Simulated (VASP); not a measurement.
Input of a VASP 6.6.1 run:

The input INCAR:

```
PREC = Accurate
ENCUT = 500
EDIFF = 1E-7
ISMEAR = 0
SIGMA = 0.05
LREAL = F
LASPH = T
NELM = 120
ALGO = Normal
ISIF = 3
LWAVE = F
LCHARG = F
GGA = PE
IBRION = 2
NSW = 50
EDIFFG = -0.01
GGA_COMPAT = F
NELMIN = 4
```

Contents of KPOINTS:

```
regular mesh
0
Gamma
  8 8 8
```

The input POSCAR:

```
SiS2
1.0
   -3.1472974623      5.5338764997      2.7968812259
    3.1472974623     -5.5338764997      2.7968812259
    3.1472974623      5.5338764997     -2.7968812259
Si S
2 4
Direct
    0.7500000000      0.7500000000      0.0000000000
    0.2500000000      0.2500000000      0.0000000000
    0.8961120135      0.8159935942      0.7121056077
    0.1038879865      0.1840064058      0.2878943923
    0.3961120135      0.6840064058      0.0801184193
    0.6038879865      0.3159935942      0.9198815807
```

Potentials or basis: VASP PAW PBE potentials, release 64 (Si, S).

Run with:

```sh
$ cat potpaw_PBE.64/Si/POTCAR potpaw_PBE.64/S/POTCAR > POTCAR
$ mpirun -np 1 vasp_std > vasp.out
```

(1) What does it give for the space group after relaxing (to 0.1 Å)?

(2) Estimate the relaxed cell.

Answers

(1) Ibam (No. 72).

(2) a = 6.949 Å, b = 6.949 Å, c = 6.949 Å, α = 126.18°, β = 74.52°, γ = 132.59°.

Timing: the PBE cell relaxation behind this (6 atoms in its input) needed 32 min of wall time on one MPI rank of virtual AMD Turin. The host was shared with other jobs.
